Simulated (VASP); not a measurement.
# TaC (Fm-3m) in VASP: further runs, part 2 of 2

VASP 6.6.1. Earlier steps stand in the parts before.

## Step 3: Single point, PBEsol+D4

This run uses another cell than the first one, of 10.86 Å³/atom.

Input file INCAR:

```
SYSTEM = TaC
PREC     = Accurate       ! precision mode
ENCUT    = 600            ! plane-wave cutoff, eV
EDIFF    = 1E-6           ! SCF threshold, eV
ISMEAR   = -1             ! smearing method
SIGMA    = 0.05           ! smearing width, eV
LREAL    = .FALSE.        ! projectors in reciprocal space
LASPH    = .TRUE.         ! aspherical terms in the spheres
NELM     = 120            ! most SCF steps
ALGO     = Normal         ! electronic algorithm
ISIF     = 2              ! what is computed and relaxed
LWAVE    = .FALSE.        ! write WAVECAR
LCHARG   = .TRUE.         ! write CHGCAR
GGA      = PS             ! functional
IVDW     = 13             ! dispersion correction
LELF     = .TRUE.         ! ELF
LVHAR    = .TRUE.       
NBANDS   = 14             ! bands
GGA_COMPAT= .FALSE.
```

Input file KPOINTS:

```
Automatic mesh
0
G
  10 10 10
  0 0 0
```

Input file POSCAR:

```
TaC
1.0
    0.0000000000      2.2144331320      2.2144331320
    2.2144331320      0.0000000000      2.2144331320
    2.2144331320      2.2144331320      0.0000000000
Ta C
1 1
Direct
    0.0000000000      0.0000000000      0.0000000000
    0.5000000000      0.5000000000      0.5000000000
```

Potentials or basis: VASP PAW PBE potentials, release 64 (Ta_pv, C).

Command:

```bash
$ cat potpaw_PBE.64/Ta_pv/POTCAR potpaw_PBE.64/C/POTCAR > POTCAR
$ mpirun -np 1 vasp_std > vasp.out
```

OUTCAR:

```text
SYSTEM = TaC
   PREC = Accurate
   ENCUT = 600
   EDIFF = 1E-6
   ISMEAR = -1
   LREAL = .FALSE.
   LASPH = .TRUE.
   NELM = 120
   ISIF = 2
   GGA = PS
   IVDW = 13

 ion  position               nearest neighbor table
   1  0.000  0.000  0.000-   2 2.21   2 2.21   2 2.21   2 2.21   2 2.21   2 2.21
   2  0.500  0.500  0.500-   1 2.21   1 2.21   1 2.21   1 2.21   1 2.21   1 2.21

  LATTYP: Found a face centered cubic cell.
 ALAT       =     4.4288662640

  Lattice vectors:

 A1 = (   0.0000000000,   2.2144331320,   2.2144331320)
 A2 = (   2.2144331320,   0.0000000000,   2.2144331320)
 A3 = (   2.2144331320,   2.2144331320,   0.0000000000)

Analysis of symmetry for initial positions (statically):
=====================================================================
 Subroutine PRICEL returns:
 Original cell was already a primitive cell.

 Routine SETGRP: Setting up the symmetry group for a
 face centered cubic supercell.

 Subroutine GETGRP returns: Found 48 space group operations
 (whereof 48 operations were pure point group operations)
 out of a pool of 48 trial point group operations.

The static configuration has the point symmetry O_h .

Analysis of symmetry for dynamics (positions and initial velocities):
=====================================================================
 Subroutine PRICEL returns:
 Original cell was already a primitive cell.

 Routine SETGRP: Setting up the symmetry group for a
 face centered cubic supercell.

 Subroutine GETGRP returns: Found 48 space group operations
 (whereof 48 operations were pure point group operations)
 out of a pool of 48 trial point group operations.

The dynamic configuration has the point symmetry O_h .

 Subroutine INISYM returns: Found 48 space group operations
 (whereof 48 operations are pure point group operations),
 and found     1 'primitive' translations

----------------------------------------------------------------------------------------

                                     Primitive cell

  volume of cell :      21.7179

  direct lattice vectors                    reciprocal lattice vectors
     0.000000000  2.214433132  2.214433132    -0.225791419  0.225791419  0.225791419
     2.214433132  0.000000000  2.214433132     0.225791419 -0.225791419  0.225791419
     2.214433132  2.214433132  0.000000000     0.225791419  0.225791419 -0.225791419

  length of vectors
     3.131681368  3.131681368  3.131681368     0.391082210  0.391082210  0.391082210

  position of ions in fractional coordinates (direct lattice)
     0.000000000  0.000000000  0.000000000
     0.500000000  0.500000000  0.500000000

  ion indices of the primitive-cell ions
   primitive index   ion index
                 1           1
                 2           2

----------------------------------------------------------------------------------------

 KPOINTS: Automatic mesh

Automatic generation of k-mesh.
 Grid dimensions read from file:
 generate k-points for:   10   10   10

 Generating k-lattice:

  Cartesian coordinates                     Fractional coordinates (reciprocal lattice)
    -0.022579142  0.022579142  0.022579142     0.100000000  0.000000000  0.000000000
     0.022579142 -0.022579142  0.022579142     0.000000000  0.100000000  0.000000000
     0.022579142  0.022579142 -0.022579142     0.000000000  0.000000000  0.100000000

[... 39 lines left out ...]
   number of dos      NEDOS =    301   number of ions     NIONS =      2
   total plane-waves  NPLWV =  21952
   dimension x,y,z NGX =    28 NGY =   28 NGZ =   28
   dimension x,y,z NGXF=    56 NGYF=   56 NGZF=   56
   ions per type =               1   1
   NGX,Y,Z   is equivalent  to a cutoff of  14.86, 14.86, 14.86 a.u.
   NGXF,Y,Z  is equivalent  to a cutoff of  29.73, 29.73, 29.73 a.u.
 SYSTEM =  TaC
   PREC   = accura    normal or accurate (medium, high low for compatibility)
   ISTART =      0    job   : 0-new  1-cont  2-samecut
   ICHARG =      2    charge: 1-file 2-atom 10-const
   ISPIN  =      1    spin polarized calculation?
   LNONCOLLINEAR =      F non collinear calculations
   LSORBIT =      F    spin-orbit coupling
   LASPH  =      T    aspherical Exc in radial PAW
   ENCUT  =  600.0 eV  44.10 Ry    6.64 a.u.   6.25  6.25  6.25*2*pi/ulx,y,z
   NELM   =    120;   NELMIN=  2; NELMDL= -5     # of ELM steps
   EDIFF  = 0.1E-05   stopping-criterion for ELM
   LREAL  =      F    real-space projection
   EDIFFG = 0.1E-04   stopping-criterion for IOM
   NSW    =      0    number of steps for IOM
   IBRION =     -1    ionic relax: 0-MD 1-quasi-New 2-CG
   NFREE  =      0    steps in history (QN), initial steepest desc. (CG)
   ISIF   =      2    stress and relaxation
   ISYM   =      2    0-nonsym 1-usesym 2-fastsym
   POTIM  = 0.5000    time-step for ionic-motion
   TEBEG  =    0.0;   TEEND  =   0.0 temperature during run
   PSTRESS=    0.0 pullay stress
   NELECT =      15.0000    total number of electrons
   NUPDOWN=      -1.0000    fix difference up-down
   EMIN   =  10.00;   EMAX   =-10.00  energy-range for DOS
   EFERMI =   0.00;   METHOD = LEGACY
   ISMEAR =    -1;   SIGMA  =   0.05  broadening in eV -4-tet -1-fermi 0-gaus
   EFERMI_NEDOS =   21; number of points for ismear=-14 and -15
   IALGO  =     38    algorithm
   IMIX   =      4    mixing-type and parameters
     AMIX     =   0.40;   BMIX     =  1.00
     AMIX_MAG =   1.60;   BMIX_MAG =  1.00
  volume/ion in A,a.u.               =      10.86        73.28
  Fermi-wavevector in a.u.,A,eV,Ry     =   1.447103  2.734628 28.492044  2.094106
  Thomas-Fermi vector in A             =   2.565096
   LORBIT       =      0    0 simple, 1 ext, 2 COOP (PROOUT), +10 PAW based schemes
   GGA     = PS    functional components
   LHFCALC =     F    Hartree Fock is set to
   AEXX    =    0.0000 exact exchange contribution
   IVDW    =    13    specifies the selected vdW correction
   LEPSILON=     F    determine dielectric tensor
   LRPA    =     F    only Hartree local field effects (RPA)
 non-spin polarized calculation
  energy-cutoff  :      600.00
  volume of cell :       21.72
 maximum number of plane-waves:       740
 NGX is ok and might be reduce to    28
   NGX = 13   NGY = 13   NGZ = 13

 number of electron      14.9999999 magnetization

 Free energy of the ion-electron system (eV)
  ---------------------------------------------------
  ext. energy  EPLUGINS =         0.00000000
  ---------------------------------------------------
  free energy    TOTEN  =       -23.53291212 eV

  energy without entropy =      -23.53066016  energy(sigma->0) =      -23.53178614

 E-fermi :   8.3529     XC(G=0): -13.4187

 val. band max:        8.3126743005   @ k =   0.2000   0.0000   0.0000
 cond. band min:       8.5303409791   @ k =  -0.4000   0.3000   0.0000
 fundamental gap:      0.2176666787
 Fermi energy:         8.3528885821

 k-point     1 :       0.0000    0.0000    0.0000
  band No.  band energies     occupation
      1     -26.5174      2.00000
      2     -26.5174      2.00000
      3     -26.5174      2.00000
      4      -6.4918      2.00000
      5       7.0302      2.00000
      6       7.0302      2.00000
      7       7.0302      2.00000
      8       7.9717      1.99902
      9       7.9717      1.99902
     10       7.9717      1.99902
     11       9.0812      0.00000
     12       9.0812      0.00000
     13      15.2406      0.00000
     14      18.4498      0.00000
[... 377 lines left out ...]
      1     -27.0816      2.00000
      2     -26.7461      2.00000
      3     -26.7224      2.00000
      4      -4.0738      2.00000
      5       2.3396      2.00000
      6       3.9775      2.00000
      7       5.7019      2.00000
      8       6.5729      2.00000
      9      11.2341      0.00000
     10      12.5469      0.00000
     11      12.7759      0.00000
     12      15.8864      0.00000
     13      18.9736      0.00000
     14      20.6678      0.00000

 [... further k-points ...]

------------------------ aborting loop because EDIFF is reached ----------------------------------------

  DFT-D4 for vdW energy calculation

  Edisp (eV):   -0.34856

  FORCE on cell =-STRESS in cart. coord.  units (eV):
  Direction    XX          YY          ZZ          XY          YZ          ZX
  --------------------------------------------------------------------------------------
  -------------------------------------------------------------------------------------
  Total       0.10701     0.10701     0.10701    -0.00000     0.00000     0.00000
  in kB       7.89434     7.89434     7.89434    -0.00000     0.00000     0.00000
  external pressure =        7.89 kB  Pullay stress =        0.00 kB

 VOLUME and BASIS-vectors are now :
 -----------------------------------------------------------------------------
  energy-cutoff  :      600.00
  volume of cell :       21.72
      direct lattice vectors                 reciprocal lattice vectors
     0.000000000  2.214433132  2.214433132    -0.225791419  0.225791419  0.225791419
     2.214433132  0.000000000  2.214433132     0.225791419 -0.225791419  0.225791419
     2.214433132  2.214433132  0.000000000     0.225791419  0.225791419 -0.225791419

 POSITION                                       TOTAL-FORCE (eV/Angst)
 -----------------------------------------------------------------------------------
      0.00000      0.00000      0.00000         0.000000     -0.000000      0.000000
      2.21443      2.21443      2.21443        -0.000000      0.000000     -0.000000
 -----------------------------------------------------------------------------------
    total drift:                                0.000000      0.000000      0.000000

  FREE ENERGIE OF THE ION-ELECTRON SYSTEM (eV)
  ---------------------------------------------------
  free  energy   TOTEN  =       -23.8814744752 eV

  energy  without entropy=      -23.8792225182  energy(sigma->0) =      -23.88034850
```

Wall time 13 s (1 thread of Intel Xeon Platinum 8488C (Sapphire Rapids), shared host); peak memory 0.17 GiB.

Results:

| Property | Result |
| --- | --- |
| Free energy | -23.8815 eV |
| Pressure | 0.8 GPa |
| Band gap on the k mesh | zero (an odd number of electrons rules out a gap without spin polarisation) |
| Dispersion energy per atom | -0.174 eV |

Caveat: the PAW data sets were made with another functional, which shifts forces and pressure a little; spin-orbit coupling is left out, which moves the levels of the heavy elements.

## Step 4: Single point, revPBE

This run uses another cell than the first one, of 10.55 Å³/atom.

Input file INCAR:

```
SYSTEM = TaC
PREC     = Accurate       ! precision mode
ENCUT    = 600            ! plane-wave cutoff, eV
EDIFF    = 1E-6           ! SCF threshold, eV
ISMEAR   = -1             ! smearing method
SIGMA    = 0.05           ! smearing width, eV
LREAL    = .False.        ! projectors in reciprocal space
LASPH    = .True.         ! aspherical terms in the spheres
NELM     = 120            ! most SCF steps
ALGO     = Normal         ! electronic algorithm
ISIF     = 2              ! what is computed and relaxed
LWAVE    = .False.        ! write WAVECAR
LCHARG   = .False.        ! write CHGCAR
GGA      = RE             ! functional
NBANDS   = 14             ! bands
GGA_COMPAT= .False.
```

Input file KPOINTS:

```
regular mesh
0
Gamma
  10 10 10
  0 0 0
```

Input file POSCAR:

```
TaC
1.0
    0.0000000000      2.1929557765      2.1929557765
    2.1929557765      0.0000000000      2.1929557765
    2.1929557765      2.1929557765      0.0000000000
Ta C
1 1
Direct
    0.0000000000      0.0000000000      0.0000000000
    0.5000000000      0.5000000000      0.5000000000
```

Command:

```bash
$ cat potpaw_PBE.64/Ta_pv/POTCAR potpaw_PBE.64/C/POTCAR > POTCAR
$ mpirun -np 1 vasp_std > vasp.out
```

It took 12 s on 1 thread of Intel Xeon Platinum 8488C (Sapphire Rapids), shared host; peak memory 0.17 GiB.

The run converged. Its results:

```
Free energy            : -21.2851 eV
Pressure               : 26.3 GPa
Band gap on the k mesh : zero (an odd number of electrons rules out a gap without spin polarisation)
```

Levels at points of the mesh, in eV from the Fermi level:
```csv
k point,band 6,band 7,band 8,band 9,band 10,band 11
"(0.00, 0.00, 0.00)",-1.36,-1.36,-0.46,-0.46,-0.46,0.77
"(0.50, 0.00, 0.00)",-5.70,-5.70,2.99,2.99,4.04,5.59
"(0.50, 0.50, 0.00)",-4.60,-1.73,-1.73,2.87,4.47,4.47
```

Caveat: the cell stands under pressure; the PAW data sets were made with another functional, which shifts forces and pressure a little; spin-orbit coupling is left out, which moves the levels of the heavy elements.

## Step 5: Summary

```csv
level,cell,gap on the mesh (eV),pressure (GPa)
revPBE,"a = 3.080 Å, angles 60.0°, 2 atoms",none,35.6
PBEsol+D4,"a = 3.132 Å, angles 60.0°, 2 atoms",none,0.8
revPBE,"a = 3.101 Å, angles 60.0°, 2 atoms",none,26.3
```

Alike in all rows: task single point; potentials or basis VASP PAW PBE potentials, release 64 (Ta_pv, C); no spin polarisation; k mesh 10 × 10 × 10; cutoff (eV) 600; smearing fermi-dirac 0.05 eV.

Caveats: the PAW data sets were made with another functional, which shifts forces and pressure a little; spin-orbit coupling is left out, which moves the levels of the heavy elements; the cell stands under pressure (at least some runs).

Total energies depend on the potentials used, so only differences within one code and one set of settings carry meaning.
